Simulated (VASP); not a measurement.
# GaO3 (P6/mmm) in VASP: single point with PBE

Aim: the single point of GaO3 with PBE.

All numbers are computed with VASP 6.6.1; they aren't measurements. Logs are shortened: lines on timing, memory, paths and dates and some standing lists are left out, and cuts for length are marked.

## 1. The cell of the first run

The structure is hexagonal, space group P6/mmm (No. 191). Conventional cell: a = 3.745 Å, b = 3.745 Å, c = 3.710 Å, α = 90.00°, β = 90.00°, γ = 120.00°. Within 2.5 Å of Ga (site symmetry 6/mmm) lie 8 O at 1.86 to 2.16 Å. Within 2.5 Å of O (site symmetry 6/mmm) lie 2 Ga at 1.86 Å. O (site symmetry -6m2) has 9 O at 2.16 to 2.85 Å and 3 Ga at 2.16 Å within 2.9 Å.

The cell was generated, and may not be a known phase.

## 2. Single point, PBE

File INCAR:

```
SYSTEM = GaO3
PREC = Accurate
ENCUT = 600
EDIFF = 1E-6
ISMEAR = 0
SIGMA = 0.2
LREAL = .False.
LASPH = .True.
NELM = 120
ALGO = Normal
ISIF = 2
LWAVE = .False.
LCHARG = .False.
GGA = PE
NBANDS = 24
GGA_COMPAT = .False.
```

File KPOINTS:

```
Automatic mesh
0
Gamma
  7 7 4
  0 0 0
```

File POSCAR:

```
GaO3
1.0
    3.7445077022      0.0000000000      0.0000000000
   -1.8722538511      3.2428387947      0.0000000000
    0.0000000000      0.0000000000      3.7103814578
Ga O
1 3
Direct
    0.0000000000      0.0000000000      0.5000000000
    0.0000000000      0.0000000000      0.0000000000
    0.3333333333      0.6666666667      0.5000000000
    0.6666666667      0.3333333333      0.5000000000
```

Potentials or basis: VASP PAW PBE potentials, release 64 (Ga_d, O).

Run with:

```sh
> cat potpaw_PBE.64/Ga_d/POTCAR potpaw_PBE.64/O/POTCAR > POTCAR
> mpirun -np 1 vasp_std > vasp.out
```

OUTCAR:

```text
SYSTEM = GaO3
   PREC = Accurate
   ENCUT = 600
   EDIFF = 1E-6
   ISMEAR = 0
   LREAL = .False.
   LASPH = .True.
   NELM = 120
   ISIF = 2
   GGA = PE

 ion  position               nearest neighbor table
   1  0.000  0.000  0.500-   2 1.86   2 1.86   4 2.16   3 2.16   3 2.16   4 2.16   4 2.16   3 2.16

   2  0.000  0.000  0.000-   1 1.86   1 1.86
   3  0.333  0.667  0.500-   1 2.16   1 2.16   1 2.16
   4  0.667  0.333  0.500-   1 2.16   1 2.16   1 2.16

  LATTYP: Found a hexagonal cell.
 ALAT       =     3.7445077022
 C/A-ratio  =     0.9908863201

  Lattice vectors:

 A1 = (   3.7445077022,   0.0000000000,   0.0000000000)
 A2 = (  -1.8722538511,   3.2428387947,   0.0000000000)
 A3 = (   0.0000000000,   0.0000000000,   3.7103814578)

Analysis of symmetry for initial positions (statically):
=====================================================================
 Subroutine PRICEL returns:
 Original cell was already a primitive cell.

 Routine SETGRP: Setting up the symmetry group for a
 hexagonal supercell.

 Subroutine GETGRP returns: Found 24 space group operations
 (whereof 24 operations were pure point group operations)
 out of a pool of 24 trial point group operations.

The static configuration has the point symmetry D_6h.

Analysis of symmetry for dynamics (positions and initial velocities):
=====================================================================
 Subroutine PRICEL returns:
 Original cell was already a primitive cell.

 Routine SETGRP: Setting up the symmetry group for a
 hexagonal supercell.

 Subroutine GETGRP returns: Found 24 space group operations
 (whereof 24 operations were pure point group operations)
 out of a pool of 24 trial point group operations.

The dynamic configuration has the point symmetry D_6h.

 Subroutine INISYM returns: Found 24 space group operations
 (whereof 24 operations are pure point group operations),
 and found     1 'primitive' translations

----------------------------------------------------------------------------------------

                                     Primitive cell

  volume of cell :      45.0545

  direct lattice vectors                    reciprocal lattice vectors
     3.744507702  0.000000000  0.000000000     0.267057803  0.154185894  0.000000000
    -1.872253851  3.242838795  0.000000000     0.000000000  0.308371789  0.000000000
     0.000000000  0.000000000  3.710381458     0.000000000  0.000000000  0.269514068
[... 79 lines left out ...]
   ISTART =      0    job   : 0-new  1-cont  2-samecut
   ICHARG =      2    charge: 1-file 2-atom 10-const
   ISPIN  =      1    spin polarized calculation?
   LNONCOLLINEAR =      F non collinear calculations
   LSORBIT =      F    spin-orbit coupling
   LASPH  =      T    aspherical Exc in radial PAW
   ENCUT  =  600.0 eV  44.10 Ry    6.64 a.u.   7.48  7.48  7.41*2*pi/ulx,y,z
   NELM   =    120;   NELMIN=  2; NELMDL= -5     # of ELM steps
   EDIFF  = 0.1E-05   stopping-criterion for ELM
   LREAL  =      F    real-space projection
[... 7 lines left out ...]
   TEBEG  =    0.0;   TEEND  =   0.0 temperature during run
   PSTRESS=    0.0 pullay stress
   NELECT =      31.0000    total number of electrons
   NUPDOWN=      -1.0000    fix difference up-down
   EMIN   =  10.00;   EMAX   =-10.00  energy-range for DOS
   EFERMI =   0.00;   METHOD = LEGACY
   ISMEAR =     0;   SIGMA  =   0.20  broadening in eV -4-tet -1-fermi 0-gaus
   EFERMI_NEDOS =   21; number of points for ismear=-14 and -15
   IALGO  =     38    algorithm
   IMIX   =      4    mixing-type and parameters
     AMIX     =   0.40;   BMIX     =  1.00
     AMIX_MAG =   1.60;   BMIX_MAG =  1.00
  volume/ion in A,a.u.               =      11.26        76.01
  Fermi-wavevector in a.u.,A,eV,Ry     =   1.445271  2.731165 28.419947  2.088807
  Thomas-Fermi vector in A             =   2.563471
   LORBIT       =      0    0 simple, 1 ext, 2 COOP (PROOUT), +10 PAW based schemes
   GGA     = PE    functional components
   LHFCALC =     F    Hartree Fock is set to
   AEXX    =    0.0000 exact exchange contribution
   IVDW    =     0    specifies the selected vdW correction
   LEPSILON=     F    determine dielectric tensor
   LRPA    =     F    only Hartree local field effects (RPA)
 non-spin polarized calculation
 Gauss-broadening in eV      SIGMA  =   0.20
  energy-cutoff  :      600.00
  volume of cell :       45.05
 maximum number of plane-waves:      1533
 NGX is ok and might be reduce to    30

 number of electron      30.9999999 magnetization

 Free energy of the ion-electron system (eV)
  ---------------------------------------------------
  ext. energy  EPLUGINS =         0.00000000
  ---------------------------------------------------
  free energy    TOTEN  =       -17.53834374 eV

  energy without entropy =      -17.41070327  energy(sigma->0) =      -17.47452351

 E-fermi :   1.1041     XC(G=0): -10.6233

 val. band max:        1.0943980897   @ k =   0.0000   0.0000   0.2500
 cond. band min:       1.1155243188   @ k =   0.4286  -0.0000   0.2500
 fundamental gap:      0.0211262291
 Fermi energy:         1.1041351655

 k-point     1 :       0.0000    0.0000    0.0000
  band No.  band energies     occupation
      1     -17.9217      2.00000
      2     -15.9123      2.00000
      3     -13.7953      2.00000
      4     -11.8805      2.00000
      5     -11.8804      2.00000
      6     -11.5360      2.00000
[... 637 lines left out ...]
     23      15.6827      0.00000
     24      20.0883      0.00000

------------------------ aborting loop because EDIFF is reached ----------------------------------------

  FORCE on cell =-STRESS in cart. coord.  units (eV):
  Direction    XX          YY          ZZ          XY          YZ          ZX
  --------------------------------------------------------------------------------------
  -------------------------------------------------------------------------------------
  Total        0.2184785      0.2184785      0.0210786      0.0000000      0.0000000     -0.0000000
  in kB        7.7692785      7.7692785      0.7495737      0.0000000      0.0000000     -0.0000000
  external PRESSURE =       5.4293769 kB  Pullay stress =       0.0000000 kB

 VOLUME and BASIS-vectors are now :
 -----------------------------------------------------------------------------
  energy-cutoff  :      600.00
  volume of cell :       45.05
      direct lattice vectors                 reciprocal lattice vectors
     3.744507702  0.000000000  0.000000000     0.267057803  0.154185894  0.000000000
    -1.872253851  3.242838795  0.000000000     0.000000000  0.308371789  0.000000000
     0.000000000  0.000000000  3.710381458     0.000000000  0.000000000  0.269514068

 POSITION                                       TOTAL-FORCE (eV/Angst)
 -----------------------------------------------------------------------------------
      0.00000      0.00000      1.85519         0.000000      0.000000      0.000000
      0.00000      0.00000      0.00000         0.000000      0.000000      0.000000
     -0.00000      2.16189      1.85519        -0.000000      0.000000      0.000000
      1.87225      1.08095      1.85519         0.000000      0.000000      0.000000
 -----------------------------------------------------------------------------------
    total drift:                                0.000000     -0.000000      0.000000

  FREE ENERGIE OF THE ION-ELECTRON SYSTEM (eV)
  ---------------------------------------------------
  free  energy   TOTEN  =       -17.5383437420 eV

  energy  without entropy=      -17.4107032702  energy(sigma->0) =      -17.47452351
```

stdout:

```text
POSCAR found type information on POSCAR GaO
 POSCAR found :  2 types and       4 ions
 scaLAPACK will be used
 LDA part: xc-table for (Slater+PW92), standard interpolation
 POSCAR, INCAR and KPOINTS ok, starting setup
 FFT: planning ... GRIDC
 FFT: planning ... GRID_SOFT
 FFT: planning ... GRID
 WAVECAR not read
 entering main loop
```

Wall time 26 s (1 thread of Intel Xeon 8481C, shared host); peak memory 0.18 GiB.

Results:

```
Free energy            : -17.5383 eV
Pressure               : 0.5 GPa
Band gap on the k mesh : zero (an odd number of electrons rules out a gap without spin polarisation)
```

Caveat: the k points lie up to 0.42 Å⁻¹ apart, too coarse for converged energies and pressures of a metal; an odd number of electrons without spin polarisation forces a metal; a magnetic or distorted state may lie lower.

The gap in the log of VASP goes by the Fermi energy; the results here count the filled bands.